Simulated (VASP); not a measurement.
# La3O (I4/mmm) in VASP: single point with PBE

Aim: the single point of La3O with PBE.

Everything below comes from runs of VASP 6.6.1. Logs are shortened: lines on timing, memory, paths and dates and some standing lists are left out, and cuts for length are marked.

### 1 The cell of the first run

Symmetry: I4/mmm, No. 139, tetragonal system. Conventional cell: a = 5.768 Å, b = 5.768 Å, c = 6.044 Å, α = 90.00°, β = 90.00°, γ = 90.00°. Within 3.8 Å of La (site symmetry mmm) lie 4 La at 2.88 to 3.02 Å and 2 O at 2.88 Å. La (site symmetry 4/mmm) has 4 La at 2.88 Å and 2 O at 3.02 Å within 3.8 Å. O (site symmetry 4/mmm) has 6 La at 2.88 to 3.02 Å within 3.8 Å.

The cell was generated, and may not be a known phase.

### 2 Single point, PBE

INCAR reads:

```
SYSTEM = La3O
ALGO = Normal ; EDIFF = 1E-6
ENCUT = 600 ; GGA = PE
GGA_COMPAT = .FALSE. ; ISIF = 2
ISMEAR = 0 ; LASPH = .TRUE.
LCHARG = .FALSE. ; LMAXMIX = 6
LREAL = .FALSE. ; LWAVE = .FALSE.
NBANDS = 28 ; NELM = 200
PREC = Accurate ; SIGMA = 0.1
```

KPOINTS reads:

```
k-points
0
G
  4 4 4
  0 0 0
```

POSCAR reads:

```
La3O
1.0
   -2.8839216300      2.8839216300      3.0217964000
    2.8839216300     -2.8839216300      3.0217964000
    2.8839216300      2.8839216300     -3.0217964000
La O
3 1
Direct
    0.5000000000      0.0000000000      0.5000000000
    0.0000000000      0.5000000000      0.5000000000
    0.0000000000      0.0000000000      0.0000000000
    0.5000000000      0.5000000000      0.0000000000
```

Potentials or basis: VASP PAW PBE potentials, release 64 (La, O).

Launch:

```bash
> cat potpaw_PBE.64/La/POTCAR potpaw_PBE.64/O/POTCAR > POTCAR
> mpirun -np 1 vasp_std > vasp.out
```

OUTCAR:

```text
SYSTEM = La3O
   EDIFF = 1E-6
   ENCUT = 600
   GGA = PE
   ISIF = 2
   ISMEAR = 0
   LASPH = .TRUE.
   LREAL = .FALSE.
   NELM = 200
   PREC = Accurate

 ion  position               nearest neighbor table
   1  0.500  0.000  0.500-   3 2.88   3 2.88   2 3.02   2 3.02
   2  0.000  0.500  0.500-   3 2.88   3 2.88   1 3.02   1 3.02
   3  0.000  0.000  0.000-   1 2.88   2 2.88   2 2.88   1 2.88
   4  0.500  0.500  0.000-

  LATTYP: Found a body centered tetragonal cell.
 ALAT       =     5.7678432600
 C/A-ratio  =     1.0478080849

  Lattice vectors:

 A1 = (  -2.8839216300,   2.8839216300,   3.0217964000)
 A2 = (   2.8839216300,  -2.8839216300,   3.0217964000)
 A3 = (   2.8839216300,   2.8839216300,  -3.0217964000)

Analysis of symmetry for initial positions (statically):
=====================================================================
 Subroutine PRICEL returns:
 Original cell was already a primitive cell.

 Routine SETGRP: Setting up the symmetry group for a
 body centered tetragonal supercell.

 Subroutine GETGRP returns: Found 16 space group operations
 (whereof 16 operations were pure point group operations)
 out of a pool of 16 trial point group operations.

The static configuration has the point symmetry D_4h.

Analysis of symmetry for dynamics (positions and initial velocities):
=====================================================================
 Subroutine PRICEL returns:
 Original cell was already a primitive cell.

 Routine SETGRP: Setting up the symmetry group for a
 body centered tetragonal supercell.

 Subroutine GETGRP returns: Found 16 space group operations
 (whereof 16 operations were pure point group operations)
 out of a pool of 16 trial point group operations.

The dynamic configuration has the point symmetry D_4h.

 Subroutine INISYM returns: Found 16 space group operations
 (whereof 16 operations are pure point group operations),
 and found     1 'primitive' translations

----------------------------------------------------------------------------------------

                                     Primitive cell

  volume of cell :     100.5292

  direct lattice vectors                    reciprocal lattice vectors
    -2.883921630  2.883921630  3.021796400     0.000000000  0.173375030  0.165464490
     2.883921630 -2.883921630  3.021796400     0.173375030  0.000000000  0.165464490
     2.883921630  2.883921630 -3.021796400     0.173375030  0.173375030  0.000000000

  length of vectors
     5.075949312  5.075949312  5.075949312     0.239661008  0.239661008  0.245189319

  position of ions in fractional coordinates (direct lattice)
     0.500000000  0.000000000  0.500000000
     0.000000000  0.500000000  0.500000000
     0.000000000  0.000000000  0.000000000
     0.500000000  0.500000000  0.000000000

  ion indices of the primitive-cell ions
   primitive index   ion index
                 1           1
                 2           2
                 3           3
                 4           4

----------------------------------------------------------------------------------------

 KPOINTS: k-points

Automatic generation of k-mesh.
 Grid dimensions read from file:
 generate k-points for:    4    4    4

 Generating k-lattice:

  Cartesian coordinates                     Fractional coordinates (reciprocal lattice)
     0.000000000  0.043343758  0.041366122     0.250000000  0.000000000  0.000000000
     0.043343758  0.000000000  0.041366122     0.000000000  0.250000000  0.000000000
     0.043343758  0.043343758  0.000000000     0.000000000  0.000000000  0.250000000

  Length of vectors
     0.059915252  0.059915252  0.061297330

  Shift w.r.t. Gamma in fractional coordinates (k-lattice)
     0.000000000  0.000000000  0.000000000

 Subroutine IBZKPT returns following result:
 ===========================================

 Found     13 irreducible k-points:

 Following reciprocal coordinates:
            Coordinates               Weight
  0.000000  0.000000  0.000000      1.000000
  0.250000  0.000000  0.000000      8.000000
  0.500000  0.000000  0.000000      4.000000
  0.250000  0.250000  0.000000      8.000000
  0.500000  0.250000 -0.000000     16.000000
 -0.250000  0.250000  0.000000      4.000000
  0.500000  0.500000  0.000000      2.000000
  0.250000  0.250000  0.250000      2.000000
 -0.250000  0.250000  0.250000      4.000000
  0.500000  0.500000  0.250000      4.000000
 -0.250000  0.500000  0.250000      8.000000
 -0.250000 -0.250000  0.250000      2.000000
  0.500000  0.500000  0.500000      1.000000
   k-points           NKPTS =     13   k-points in BZ     NKDIM =     13   number of bands    NBANDS=     28
   number of dos      NEDOS =    301   number of ions     NIONS =      4
   total plane-waves  NPLWV =  74088
   dimension x,y,z NGX =    42 NGY =   42 NGZ =   42
   dimension x,y,z NGXF=    84 NGYF=   84 NGZF=   84
   ions per type =               3   1
   NGX,Y,Z   is equivalent  to a cutoff of  13.76, 13.76, 13.76 a.u.
   NGXF,Y,Z  is equivalent  to a cutoff of  27.51, 27.51, 27.51 a.u.
 SYSTEM =  La3O
   PREC   = accura    normal or accurate (medium, high low for compatibility)
   ISTART =      0    job   : 0-new  1-cont  2-samecut
   ICHARG =      2    charge: 1-file 2-atom 10-const
   ISPIN  =      1    spin polarized calculation?
   LNONCOLLINEAR =      F non collinear calculations
   LSORBIT =      F    spin-orbit coupling
   LASPH  =      T    aspherical Exc in radial PAW
   ENCUT  =  600.0 eV  44.10 Ry    6.64 a.u.  10.14 10.14 10.14*2*pi/ulx,y,z
   NELM   =    200;   NELMIN=  2; NELMDL= -5     # of ELM steps
   EDIFF  = 0.1E-05   stopping-criterion for ELM
   LREAL  =      F    real-space projection
   EDIFFG = 0.1E-04   stopping-criterion for IOM
   NSW    =      0    number of steps for IOM
   IBRION =     -1    ionic relax: 0-MD 1-quasi-New 2-CG
   NFREE  =      0    steps in history (QN), initial steepest desc. (CG)
   ISIF   =      2    stress and relaxation
   ISYM   =      2    0-nonsym 1-usesym 2-fastsym
   POTIM  = 0.5000    time-step for ionic-motion
   TEBEG  =    0.0;   TEEND  =   0.0 temperature during run
   PSTRESS=    0.0 pullay stress
   NELECT =      39.0000    total number of electrons
   NUPDOWN=      -1.0000    fix difference up-down
   EMIN   =  10.00;   EMAX   =-10.00  energy-range for DOS
   EFERMI =   0.00;   METHOD = LEGACY
   ISMEAR =     0;   SIGMA  =   0.10  broadening in eV -4-tet -1-fermi 0-gaus
   EFERMI_NEDOS =   21; number of points for ismear=-14 and -15
   IALGO  =     38    algorithm
   IMIX   =      4    mixing-type and parameters
     AMIX     =   0.40;   BMIX     =  1.00
     AMIX_MAG =   1.60;   BMIX_MAG =  1.00
  volume/ion in A,a.u.               =      25.13       169.60
  Fermi-wavevector in a.u.,A,eV,Ry     =   1.193985  2.256305 19.396480  1.425601
  Thomas-Fermi vector in A             =   2.329986
   LORBIT       =      0    0 simple, 1 ext, 2 COOP (PROOUT), +10 PAW based schemes
   GGA     = PE    functional components
   LHFCALC =     F    Hartree Fock is set to
   AEXX    =    0.0000 exact exchange contribution
   IVDW    =     0    specifies the selected vdW correction
   LEPSILON=     F    determine dielectric tensor
   LRPA    =     F    only Hartree local field effects (RPA)
 non-spin polarized calculation
 Gauss-broadening in eV      SIGMA  =   0.10
  energy-cutoff  :      600.00
  volume of cell :      100.53
 maximum number of plane-waves:      3404
 NGX is ok and might be reduce to    42

 number of electron      38.9999998 magnetization

 Free energy of the ion-electron system (eV)
  ---------------------------------------------------
  ext. energy  EPLUGINS =         0.00000000
  ---------------------------------------------------
  free energy    TOTEN  =       -20.60586007 eV

  energy without entropy =      -20.58785626  energy(sigma->0) =      -20.59685816

 E-fermi :   8.8479     XC(G=0): -10.2615

 val. band max:        8.8188067120   @ k =  -0.2500   0.5000   0.2500
 cond. band min:       8.9035212667   @ k =   0.2500   0.0000   0.0000
 fundamental gap:      0.0847145546
 Fermi energy:         8.8478933101

 k-point     1 :       0.0000    0.0000    0.0000
  band No.  band energies     occupation
      1     -24.3095      2.00000
      2     -23.2108      2.00000
      3     -22.9921      2.00000
      4      -9.6833      2.00000
      5      -9.6833      2.00000
      6      -9.1445      2.00000
[... 20 lines left out ...]
     27      10.8218      0.00000
     28      10.8487      0.00000

 k-point     2 :       0.2500    0.0000    0.0000
  band No.  band energies     occupation
      1     -24.1767      2.00000
      2     -23.3339      2.00000
      3     -23.0460      2.00000
      4      -9.7032      2.00000
      5      -9.1395      2.00000
      6      -8.7353      2.00000
[... 20 lines left out ...]
     27      10.6137      0.00000
     28      10.8146      0.00000

 k-point     3 :       0.5000    0.0000    0.0000
  band No.  band energies     occupation
      1     -23.9589      2.00000
      2     -23.5619      2.00000
      3     -23.0796      2.00000
      4      -9.7229      2.00000
      5      -8.4297      2.00000
      6      -7.7843      2.00000
[... 20 lines left out ...]
     27      11.0119      0.00000
     28      11.1298      0.00000

 k-point     4 :       0.2500    0.2500    0.0000
  band No.  band energies     occupation
      1     -23.9688      2.00000
      2     -23.5395      2.00000
      3     -23.0924      2.00000
      4      -9.1813      2.00000
      5      -9.1760      2.00000
      6      -8.4029      2.00000
[... 20 lines left out ...]
     27      10.6936      0.00000
     28      11.0042      0.00000

 k-point     5 :       0.5000    0.2500   -0.0000
  band No.  band energies     occupation
      1     -23.9113      2.00000
      2     -23.5400      2.00000
      3     -23.1656      2.00000
      4      -9.1692      2.00000
      5      -8.7977      2.00000
      6      -8.4553      2.00000
[... 20 lines left out ...]
     27      10.7165      0.00000
     28      11.1672      0.00000

 k-point     6 :      -0.2500    0.2500    0.0000
  band No.  band energies     occupation
      1     -24.1468      2.00000
      2     -23.2320      2.00000
      3     -23.1944      2.00000
      4      -9.1732      2.00000
      5      -9.1327      2.00000
      6      -9.1266      2.00000
[... 20 lines left out ...]
     27      10.6210      0.00000
     28      10.8319      0.00000

 k-point     7 :       0.5000    0.5000    0.0000
  band No.  band energies     occupation
      1     -23.8406      2.00000
      2     -23.5395      2.00000
      3     -23.2530      2.00000
      4      -9.2017      2.00000
      5      -8.5170      2.00000
      6      -7.7820      2.00000
[... 20 lines left out ...]
     27      11.1213      0.00000
     28      11.1887      0.00000

 k-point     8 :       0.2500    0.2500    0.2500
  band No.  band energies     occupation
      1     -23.5611      2.00000
      2     -23.5611      2.00000
      3     -23.5391      2.00000
      4      -8.6359      2.00000
      5      -7.7189      2.00000
      6      -7.6760      2.00000
[... 20 lines left out ...]
     27      10.7872      0.00000
     28      10.9453      0.00000

 k-point     9 :      -0.2500    0.2500    0.2500
  band No.  band energies     occupation
      1     -24.0520      2.00000
      2     -23.5257      2.00000
      3     -22.9942      2.00000
      4      -9.7385      2.00000
      5      -9.2402      2.00000
      6      -8.2905      2.00000
[... 20 lines left out ...]
     27      10.6370      0.00000
     28      11.0413      0.00000

 k-point    10 :       0.5000    0.5000    0.2500
  band No.  band energies     occupation
      1     -23.8234      2.00000
      2     -23.8184      2.00000
      3     -22.9294      2.00000
      4      -9.3032      2.00000
      5      -9.2642      2.00000
      6      -9.2600      2.00000
[... 20 lines left out ...]
     27      10.6493      0.00000
     28      10.7425      0.00000

 k-point    11 :      -0.2500    0.5000    0.2500
  band No.  band energies     occupation
      1     -23.9587      2.00000
      2     -23.7149      2.00000
      3     -22.8811      2.00000
      4      -9.7868      2.00000
      5      -9.2700      2.00000
      6      -8.9367      2.00000
[... 20 lines left out ...]
     27      10.6240      0.00000
     28      10.7004      0.00000

 k-point    12 :      -0.2500   -0.2500    0.2500
  band No.  band energies     occupation
      1     -24.1328      2.00000
      2     -23.5176      2.00000
      3     -22.8885      2.00000
      4      -9.7527      2.00000
      5      -9.7527      2.00000
      6      -8.1927      2.00000
[... 20 lines left out ...]
     27      10.6229      0.00000
     28      10.9388      0.00000

 k-point    13 :       0.5000    0.5000    0.5000
  band No.  band energies     occupation
      1     -23.9745      2.00000
      2     -23.7960      2.00000
      3     -22.7379      2.00000
      4      -9.8471      2.00000
      5      -9.8471      2.00000
      6      -9.3950      2.00000
[... 20 lines left out ...]
     27      10.5812      0.00000
     28      10.5912      0.00000

------------------------ aborting loop because EDIFF is reached ----------------------------------------

  FORCE on cell =-STRESS in cart. coord.  units (eV):
  Direction    XX          YY          ZZ          XY          YZ          ZX
  --------------------------------------------------------------------------------------
  -------------------------------------------------------------------------------------
  Total       -0.3828698     -0.3828698     -1.9045570      0.0000000      0.0000000     -0.0000000
  in kB       -6.1019626     -6.1019626    -30.3537578      0.0000000      0.0000000     -0.0000000
  external PRESSURE =     -14.1858944 kB  Pullay stress =       0.0000000 kB

 VOLUME and BASIS-vectors are now :
 -----------------------------------------------------------------------------
  energy-cutoff  :      600.00
  volume of cell :      100.53
      direct lattice vectors                 reciprocal lattice vectors
    -2.883921630  2.883921630  3.021796400     0.000000000  0.173375030  0.165464490
     2.883921630 -2.883921630  3.021796400     0.173375030  0.000000000  0.165464490
     2.883921630  2.883921630 -3.021796400     0.173375030  0.173375030  0.000000000

 POSITION                                       TOTAL-FORCE (eV/Angst)
 -----------------------------------------------------------------------------------
      0.00000      2.88392      0.00000         0.000000     -0.000000     -0.000000
      2.88392      0.00000      0.00000        -0.000000     -0.000000      0.000000
      0.00000      0.00000      0.00000         0.000000     -0.000000     -0.000000
      0.00000      0.00000      3.02180        -0.000000      0.000000      0.000000
 -----------------------------------------------------------------------------------
    total drift:                               -0.000000     -0.000000      0.000000

  FREE ENERGIE OF THE ION-ELECTRON SYSTEM (eV)
  ---------------------------------------------------
  free  energy   TOTEN  =       -20.6058600656 eV

  energy  without entropy=      -20.5878562569  energy(sigma->0) =      -20.59685816
```

Wall time 78 s (1 thread of Intel Xeon 8481C, shared host); peak memory 0.27 GiB.

What came out:

| Item | Value |
| --- | --- |
| Free energy | -20.6059 eV |
| Pressure | -1.4 GPa |
| Band gap on the k mesh | zero (an odd number of electrons rules out a gap without spin polarisation) |

Stress tensor (GPa, compression positive):
```
-0.61  0.00  0.00
 0.00 -0.61  0.00
 0.00  0.00 -3.04
```

Caveat: the k points lie up to 0.38 Å⁻¹ apart, too coarse for converged energies and pressures of a metal; spin-orbit coupling is left out, which moves the levels of the heavy elements.

The gap in the log of VASP goes by the Fermi energy; the results here count the filled bands.